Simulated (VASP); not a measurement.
# SnTe2 (R3m) in VASP: single point with PBE

Aim: the single point of SnTe2 with PBE.

All numbers are computed with VASP 6.6.1; they aren't measurements. Logs are shortened: lines on timing, memory, paths and dates and some standing lists are left out, and cuts for length are marked.

### 1 The cell of the first run

The structure is trigonal, space group R3m (No. 160). The conventional cell has a = 4.155 Å, b = 4.155 Å, c = 18.598 Å, α = 90.00°, β = 90.00°, γ = 120.00°. Within 4.4 Å of Sn (site symmetry 3m) lie 7 Te at 3.04 to 4.33 Å and 6 Sn at 4.16 Å. Te (site symmetry 3m) has 3 Sn at 3.08 Å and 10 Te at 3.39 to 4.16 Å within 4.2 Å. Te (site symmetry 3m) has 4 Sn at 3.04 to 4.33 Å and 10 Te at 3.39 to 4.16 Å within 4.4 Å.

### 2 Single point, PBE

Input file INCAR:

```
  ALGO = Normal
  EDIFF = 1E-6
  ENCUT = 500
  GGA = PE
  GGA_COMPAT = F
  ISIF = 2
  ISMEAR = -1
  LASPH = T
  LCHARG = F
  LREAL = F
  LWAVE = F
  NBANDS = 20
  NELM = 120
  PREC = Accurate
  SIGMA = 0.02
```

Input file KPOINTS:

```
k-points
0
Gamma
  6 6 6
```

Input file POSCAR:

```
SnTe2
1.0
    2.0775601589      1.1994799170      6.1992354730
   -2.0775601589      1.1994799170      6.1992354730
    0.0000000000     -2.3989598340      6.1992354730
Sn Te
1 2
Direct
   -0.0010738717     -0.0010738717     -0.0010738717
    0.4360168982      0.4360168982      0.4360168982
    0.2317236401      0.2317236401      0.2317236401
```

Potentials or basis: VASP PAW PBE potentials, release 64 (Sn_d, Te).

Launch:

```
cat potpaw_PBE.64/Sn_d/POTCAR potpaw_PBE.64/Te/POTCAR > POTCAR
mpirun -np 1 vasp_std > vasp.out
```

OUTCAR:

```text
EDIFF = 1E-6
   ENCUT = 500
   GGA = PE
   ISIF = 2
   ISMEAR = -1
   LASPH = T
   LREAL = F
   NELM = 120
   PREC = Accurate

 ion  position               nearest neighbor table
   1  0.999  0.999  0.999-   3 3.04   3 3.04   3 3.04   2 3.08   2 3.08   2 3.08
   2  0.436  0.436  0.436-   1 3.08   1 3.08   1 3.08   3 3.39   3 3.39   3 3.39
   3  0.232  0.232  0.232-   1 3.04   1 3.04   1 3.04   2 3.39   2 3.39   2 3.39

  LATTYP: Found a trigonal (rhomboedric) cell.
 ALAT       =     6.6472196244
 COS(alpha) =     0.8046303241

  Lattice vectors:

 A1 = (   2.0775601589,   1.1994799170,   6.1992354730)
 A2 = (  -2.0775601589,   1.1994799170,   6.1992354730)
 A3 = (   0.0000000000,  -2.3989598340,   6.1992354730)

Analysis of symmetry for initial positions (statically):
=====================================================================
 Subroutine PRICEL returns:
 Original cell was already a primitive cell.

 Routine SETGRP: Setting up the symmetry group for a
 trigonal (rhombohedral) supercell.

 Subroutine GETGRP returns: Found  6 space group operations
 (whereof  6 operations were pure point group operations)
 out of a pool of 12 trial point group operations.

The static configuration has the point symmetry C_3v.

Analysis of symmetry for dynamics (positions and initial velocities):
=====================================================================
 Subroutine PRICEL returns:
 Original cell was already a primitive cell.

 Routine SETGRP: Setting up the symmetry group for a
 trigonal (rhombohedral) supercell.

 Subroutine GETGRP returns: Found  6 space group operations
 (whereof  6 operations were pure point group operations)
 out of a pool of 12 trial point group operations.

The dynamic configuration has the point symmetry C_3v.

 Subroutine INISYM returns: Found  6 space group operations
 (whereof  6 operations are pure point group operations),
 and found     1 'primitive' translations

----------------------------------------------------------------------------------------

                                     Primitive cell

  volume of cell :      92.6907

  direct lattice vectors                    reciprocal lattice vectors
     2.077560159  1.199479917  6.199235473     0.240666918  0.138949110  0.053770071
    -2.077560159  1.199479917  6.199235473    -0.240666918  0.138949110  0.053770071
     0.000000000 -2.398959834  6.199235473     0.000000000 -0.277898220  0.053770071

  length of vectors
     6.647219624  6.647219624  6.647219624     0.283052364  0.283052364  0.283052364

  position of ions in fractional coordinates (direct lattice)
     0.998926128  0.998926128  0.998926128
     0.436016898  0.436016898  0.436016898
     0.231723640  0.231723640  0.231723640

  ion indices of the primitive-cell ions
   primitive index   ion index
                 1           1
                 2           2
                 3           3

----------------------------------------------------------------------------------------

 KPOINTS: k-points

Automatic generation of k-mesh.
 Grid dimensions read from file:
 generate k-points for:    6    6    6

 Generating k-lattice:

  Cartesian coordinates                     Fractional coordinates (reciprocal lattice)
     0.040111153  0.023158185  0.008961679     0.166666667 -0.000000000  0.000000000
    -0.040111153  0.023158185  0.008961679    -0.000000000  0.166666667  0.000000000
     0.000000000 -0.046316370  0.008961679     0.000000000  0.000000000  0.166666667

  Length of vectors
     0.047175394  0.047175394  0.047175394

  Shift w.r.t. Gamma in fractional coordinates (k-lattice)
     0.000000000  0.000000000  0.000000000

 Subroutine IBZKPT returns following result:
 ===========================================

 Found     32 irreducible k-points:

 Following reciprocal coordinates:
            Coordinates               Weight
  0.000000  0.000000  0.000000      1.000000
  0.166667 -0.000000  0.000000      6.000000
  0.333333 -0.000000  0.000000      6.000000
  0.500000 -0.000000 -0.000000      3.000000
  0.166667  0.166667  0.000000      6.000000
  0.333333  0.166667  0.000000     12.000000
[... 16 lines left out ...]
  0.500000  0.500000  0.166667      6.000000
 -0.333333  0.500000  0.166667     12.000000
 [... further k-points ...]
   k-points           NKPTS =     32   k-points in BZ     NKDIM =     32   number of bands    NBANDS=     20
   number of dos      NEDOS =    301   number of ions     NIONS =      3
   total plane-waves  NPLWV = 110592
   dimension x,y,z NGX =    48 NGY =   48 NGZ =   48
   dimension x,y,z NGXF=    96 NGYF=   96 NGZF=   96
   ions per type =               1   2
   NGX,Y,Z   is equivalent  to a cutoff of  12.00, 12.00, 12.00 a.u.
   NGXF,Y,Z  is equivalent  to a cutoff of  24.01, 24.01, 24.01 a.u.
 SYSTEM =  unknown system
   PREC   = accura    normal or accurate (medium, high low for compatibility)
   ISTART =      0    job   : 0-new  1-cont  2-samecut
   ICHARG =      2    charge: 1-file 2-atom 10-const
   ISPIN  =      1    spin polarized calculation?
   LNONCOLLINEAR =      F non collinear calculations
   LSORBIT =      F    spin-orbit coupling
   LASPH  =      T    aspherical Exc in radial PAW
   ENCUT  =  500.0 eV  36.75 Ry    6.06 a.u.  12.12 12.12 12.12*2*pi/ulx,y,z
   NELM   =    120;   NELMIN=  2; NELMDL= -5     # of ELM steps
   EDIFF  = 0.1E-05   stopping-criterion for ELM
   LREAL  =      F    real-space projection
   EDIFFG = 0.1E-04   stopping-criterion for IOM
   NSW    =      0    number of steps for IOM
   IBRION =     -1    ionic relax: 0-MD 1-quasi-New 2-CG
   NFREE  =      0    steps in history (QN), initial steepest desc. (CG)
   ISIF   =      2    stress and relaxation
   ISYM   =      2    0-nonsym 1-usesym 2-fastsym
   POTIM  = 0.5000    time-step for ionic-motion
   TEBEG  =    0.0;   TEEND  =   0.0 temperature during run
   PSTRESS=    0.0 pullay stress
   NELECT =      26.0000    total number of electrons
   NUPDOWN=      -1.0000    fix difference up-down
   EMIN   =  10.00;   EMAX   =-10.00  energy-range for DOS
   EFERMI =   0.00;   METHOD = LEGACY
   ISMEAR =    -1;   SIGMA  =   0.02  broadening in eV -4-tet -1-fermi 0-gaus
   EFERMI_NEDOS =   21; number of points for ismear=-14 and -15
   IALGO  =     38    algorithm
   IMIX   =      4    mixing-type and parameters
     AMIX     =   0.40;   BMIX     =  1.00
     AMIX_MAG =   1.60;   BMIX_MAG =  1.00
  volume/ion in A,a.u.               =      30.90       208.50
  Fermi-wavevector in a.u.,A,eV,Ry     =   1.071652  2.025129 15.625460  1.148439
  Thomas-Fermi vector in A             =   2.207399
   LORBIT       =      0    0 simple, 1 ext, 2 COOP (PROOUT), +10 PAW based schemes
   GGA     = PE    functional components
   LHFCALC =     F    Hartree Fock is set to
   AEXX    =    0.0000 exact exchange contribution
   IVDW    =     0    specifies the selected vdW correction
   LEPSILON=     F    determine dielectric tensor
   LRPA    =     F    only Hartree local field effects (RPA)
 non-spin polarized calculation
  energy-cutoff  :      500.00
  volume of cell :       92.69
 maximum number of plane-waves:      2375
   NGX = 25   NGY = 25   NGZ = 25

 number of electron      26.0000002 magnetization

 Free energy of the ion-electron system (eV)
  ---------------------------------------------------
  ext. energy  EPLUGINS =         0.00000000
  ---------------------------------------------------
  free energy    TOTEN  =       -10.15997349 eV

  energy without entropy =      -10.15693168  energy(sigma->0) =      -10.15845259

 E-fermi :   6.6992     XC(G=0):  -9.5542

 val. band max:        6.6931481289   @ k =   0.5000   0.3333   0.1667
 cond. band min:       6.7182464302   @ k =   0.3333   0.3333   0.1667
 fundamental gap:      0.0250983013
 Fermi energy:         6.6991834380

 k-point     1 :       0.0000    0.0000    0.0000
  band No.  band energies     occupation
      1     -14.8978      2.00000
      2     -14.8978      2.00000
      3     -14.8751      2.00000
      4     -14.8751      2.00000
      5     -14.8712      2.00000
      6      -6.1942      2.00000
[... 12 lines left out ...]
     19      13.0635      0.00000
     20      13.0635      0.00000

 k-point     2 :       0.1667   -0.0000    0.0000
  band No.  band energies     occupation
      1     -14.8990      2.00000
      2     -14.8929      2.00000
      3     -14.8792      2.00000
      4     -14.8759      2.00000
      5     -14.8685      2.00000
      6      -5.9443      2.00000
[... 12 lines left out ...]
     19      13.1024      0.00000
     20      13.6142      0.00000

 k-point     3 :       0.3333   -0.0000    0.0000
  band No.  band energies     occupation
      1     -14.9019      2.00000
      2     -14.8872      2.00000
      3     -14.8830      2.00000
      4     -14.8773      2.00000
      5     -14.8625      2.00000
      6      -5.2897      2.00000
[... 12 lines left out ...]
     19      13.6122      0.00000
     20      14.5017      0.00000

 k-point     4 :       0.5000   -0.0000   -0.0000
  band No.  band energies     occupation
      1     -14.9035      2.00000
      2     -14.8912      2.00000
      3     -14.8788      2.00000
      4     -14.8773      2.00000
      5     -14.8594      2.00000
      6      -4.7841      2.00000
[... 12 lines left out ...]
     19      14.4873      0.00000
     20      15.3747      0.00000

 k-point     5 :       0.1667    0.1667    0.0000
  band No.  band energies     occupation
      1     -14.8990      2.00000
      2     -14.8929      2.00000
      3     -14.8792      2.00000
      4     -14.8759      2.00000
      5     -14.8685      2.00000
      6      -5.9123      2.00000
[... 12 lines left out ...]
     19      13.3132      0.00000
     20      13.6142      0.00000

 k-point     6 :       0.3333    0.1667    0.0000
  band No.  band energies     occupation
      1     -14.8991      2.00000
      2     -14.8875      2.00000
      3     -14.8846      2.00000
      4     -14.8776      2.00000
      5     -14.8640      2.00000
      6      -5.4233      2.00000
[... 12 lines left out ...]
     19      12.8845      0.00000
     20      13.4024      0.00000

 k-point     7 :       0.5000    0.1667    0.0000
  band No.  band energies     occupation
      1     -14.8990      2.00000
      2     -14.8896      2.00000
      3     -14.8821      2.00000
      4     -14.8795      2.00000
      5     -14.8600      2.00000
      6      -4.7522      2.00000
[... 12 lines left out ...]
     19      13.8781      0.00000
     20      14.5160      0.00000
[... 277 lines left out ...]
 k-point    20 :       0.5000    0.3333    0.1667
  band No.  band energies     occupation
      1     -14.8991      2.00000
      2     -14.8875      2.00000
      3     -14.8847      2.00000
      4     -14.8776      2.00000
      5     -14.8640      2.00000
      6      -5.1733      2.00000
[... 12 lines left out ...]
     19      12.5476      0.00000
     20      14.0458      0.00000

 k-point    21 :      -0.3333    0.3333    0.1667
  band No.  band energies     occupation
      1     -14.8990      2.00000
      2     -14.8896      2.00000
      3     -14.8821      2.00000
      4     -14.8795      2.00000
      5     -14.8600      2.00000
      6      -4.5548      2.00000
[... 12 lines left out ...]
     19      13.7875      0.00000
     20      14.7754      0.00000

 k-point    22 :      -0.1667    0.3333    0.1667
  band No.  band energies     occupation
      1     -14.8990      2.00000
      2     -14.8896      2.00000
      3     -14.8821      2.00000
      4     -14.8795      2.00000
      5     -14.8600      2.00000
      6      -4.7735      2.00000
[... 12 lines left out ...]
     19      13.5565      0.00000
     20      15.0147      0.00000

 k-point    23 :       0.5000    0.5000    0.1667
  band No.  band energies     occupation
      1     -14.9019      2.00000
      2     -14.8873      2.00000
      3     -14.8830      2.00000
      4     -14.8773      2.00000
      5     -14.8624      2.00000
      6      -4.8512      2.00000
[... 12 lines left out ...]
     19      13.6204      0.00000
     20      14.5272      0.00000

 k-point    24 :      -0.3333    0.5000    0.1667
  band No.  band energies     occupation
      1     -14.8990      2.00000
      2     -14.8897      2.00000
      3     -14.8821      2.00000
      4     -14.8795      2.00000
      5     -14.8600      2.00000
      6      -4.3244      2.00000
[... 12 lines left out ...]
     19      13.6406      0.00000
     20      14.4157      0.00000

 [... further k-points ...]

------------------------ aborting loop because EDIFF is reached ----------------------------------------

  FORCE on cell =-STRESS in cart. coord.  units (eV):
  Direction    XX          YY          ZZ          XY          YZ          ZX
  --------------------------------------------------------------------------------------
  -------------------------------------------------------------------------------------
  Total        0.9759926      0.9759926      1.0713896     -0.0000000     -0.0000000      0.0000000
  in kB       16.8702347     16.8702347     18.5191928     -0.0000000     -0.0000000      0.0000000
  external PRESSURE =      17.4198874 kB  Pullay stress =       0.0000000 kB

 VOLUME and BASIS-vectors are now :
 -----------------------------------------------------------------------------
  energy-cutoff  :      500.00
  volume of cell :       92.69
      direct lattice vectors                 reciprocal lattice vectors
     2.077560159  1.199479917  6.199235473     0.240666918  0.138949110  0.053770071
    -2.077560159  1.199479917  6.199235473    -0.240666918  0.138949110  0.053770071
     0.000000000 -2.398959834  6.199235473     0.000000000 -0.277898220  0.053770071

 POSITION                                       TOTAL-FORCE (eV/Angst)
 -----------------------------------------------------------------------------------
      0.00000      0.00000     18.57773         0.000000     -0.000000      0.029242
      0.00000      0.00000      8.10891         0.000000      0.000000      0.221400
      0.00000      0.00000      4.30953         0.000000     -0.000000     -0.250641
 -----------------------------------------------------------------------------------
    total drift:                               -0.000000      0.000000     -0.001826

  FREE ENERGIE OF THE ION-ELECTRON SYSTEM (eV)
  ---------------------------------------------------
  free  energy   TOTEN  =       -10.1599734946 eV

  energy  without entropy=      -10.1569316834  energy(sigma->0) =      -10.15845259
```

Run time: 80 s. Hardware: 1 thread of Intel Xeon (Emerald Rapids), shared host; peak memory 0.34 GiB.

Results:

| Item | Value |
| --- | --- |
| Free energy | -10.1600 eV |
| Pressure | 1.7 GPa |
| Largest force | 0.251 eV/Å |
| Band gap on the k mesh | zero (bands 13 and 14 overlap by 1.49 eV) |

Forces in eV/Å, atoms in the order of the input:
```
Sn   0.000  0.000  0.029
Te   0.000  0.000  0.221
Te   0.000  0.000 -0.251
```

Caveat: spin-orbit coupling is left out, which moves the levels of the heavy elements.

The gap in the log of VASP goes by the Fermi energy; the results here count the filled bands.